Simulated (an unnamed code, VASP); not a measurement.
## NaH in VASP and in the unnamed code

File POSCAR:

```
NaH
1.0
    0.0000000000      2.3975122917      2.3975122917
    2.3975122917      0.0000000000      2.3975122917
    2.3975122917      2.3975122917      0.0000000000
Na H
1 1
Direct
    0.0000000000      0.0000000000      0.0000000000
    0.5000000000      0.5000000000      0.5000000000
```

File INCAR.step1:

```
ALGO = Normal ; EDIFF = 1E-5
ENCUT = 520 ; GGA = PE
ISIF = 2 ; ISMEAR = 0
LASPH = T ; LCHARG = F
LREAL = F ; LWAVE = T
NBANDS = 11 ; NELM = 60
PREC = Accurate ; SIGMA = 0.01
```

The input INCAR.step2:

```
AEXX = 0.5 ; ALGO = Normal
EDIFF = 1E-6 ; ENCUT = 520
GGA = PE ; HFSCREEN = 0.2078
ISIF = 2 ; ISMEAR = 0
ISTART = 1 ; LASPH = T
LCHARG = F ; LHFCALC = T
LREAL = F ; LWAVE = F
NBANDS = 11 ; NELM = 60
PREC = Accurate ; PRECFOCK = Normal
SIGMA = 0.01
```

Contents of KPOINTS:

```
k-points
0
Gamma
  4 4 4
```

Input for the unnamed code:

```yaml
crystal:
  lattice:
    - [0.0, 2.3975122917, 2.3975122917]
    - [2.3975122917, 0.0, 2.3975122917]
    - [2.3975122917, 2.3975122917, 0.0]
  atoms:
    - { symbol: Na, position: [0.0, 0.0, 0.0] }
    - { symbol: H, position: [0.5, 0.5, 0.5] }
kpoints:
  mp_grid: { grid: [4, 4, 4] }
hamiltonian:
  xc:
    exchange: pbe
    correlation: pbe
    exx: { coeff: 0.5, omega: 0.2078 }
scf:
  occupations: { method: fixed }
  n_extra_bands: 4
output:
  forces: true
  stress: true
  eigenvalues: true
```

Alike in both runs: task single point; functional PBE-based screened hybrid with a share of 0.5 of exact exchange and HFSCREEN = 0.2078; k mesh 4 × 4 × 4; no spin polarisation.

|  | VASP | unnamed code |
| --- | --- | --- |
| version | VASP 6.6.1 | unnamed code |
| potentials or method | VASP PAW PBE potentials, release 64 (Na_pv, H) | plane waves |
| plane-wave cutoff (eV) | 520 | 420 |
| occupations | gaussian, width 0.01 eV | fixed |
| valence electrons in the cell | 8 | 10 |

|  | VASP | unnamed code | unnamed code less VASP |
| --- | --- | --- | --- |
| gap on the k mesh at the Fermi level (eV) | 5.94 | 5.94 | +0.007 |
| pressure (GPa) | -0.2 | -0.2 | -0.05 |

VASP's potentials were made for PBE, not for PBE-based screened hybrid. VASP's potentials hold 8 valence electrons a cell and the unnamed code's 10, so a difference there can come from the potentials and not from the codes. The unnamed code's warnings: stress exchange threshold loose, stress scf threshold loose.

The k mesh is coarse, so the values compare programs but aren't converged.

Time and hardware:

- unnamed code: 1.2 s of wall time on 4 threads of an Intel Xeon 6975P-C (Granite Rapids), started by `dft run input.yaml --threads 4 --pin off --max-ram 3686MiB --backend cpu --events-out ev --progress --plain --runs-dir out`.

Each run was timed once on a host shared with other jobs, which can slow it. A run may also have computed things that aren't shown. The unnamed code was a development build.
